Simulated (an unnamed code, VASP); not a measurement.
W in VASP and in the unnamed code

```
CELL_PARAMETERS angstrom
0.00000 1.98648 1.98648
1.98648 0.00000 1.98648
1.98648 1.98648 0.00000
ATOMIC_POSITIONS crystal
W 0.00000 0.00000 0.00000
```

Alike in both runs: task relaxation of cell and atoms; functional LDA; k mesh 18 × 18 × 18; occupations gaussian, width 0.1 eV; no spin polarisation.

```csv
,VASP,unnamed code
version,VASP 6.6.1,unnamed code
potentials or method,"VASP PAW LDA potentials, release 64 (W_sv), cutoff 600 eV","scalar-relativistic, plane waves, PAW"
valence electrons in the cell,14,14
```

```tsv
	VASP	unnamed code	unnamed code less VASP
gap on the k mesh at the Fermi level, each at its own relaxed structure (eV)	none	none	-
relaxed volume (Å³/atom)	15.77	15.68	-0.091
relaxed cell length with the largest relative difference (Å)	2.815	2.809	-0.0054
```

LDA's correlation is that of Perdew and Zunger in VASP and of Perdew and Wang (1992) in the unnamed code. A gap of «none» marks a metal or a gap that the smearing closes.

Neither program's run includes spin-orbit coupling.

Run times:

|  | VASP | unnamed code |
| --- | --- | --- |
| wall time | not given | 3.7 s |
| run on | 1 core | 1 thread |
| processor | Intel Xeon Platinum 8375C (Ice Lake) | Arm Neoverse V2 |
| launch command | `mpirun -np 1 vasp_std > vasp.out` | `dft run input.yaml --threads 1 --pin off --max-ram 3072MiB --backend cpu --events-out ev --progress --plain --runs-dir out` |

Each run was timed once on a host shared with other jobs, which can slow it. The unnamed code's time covers its whole relaxation, of 2 steps. The unnamed code was a development build.
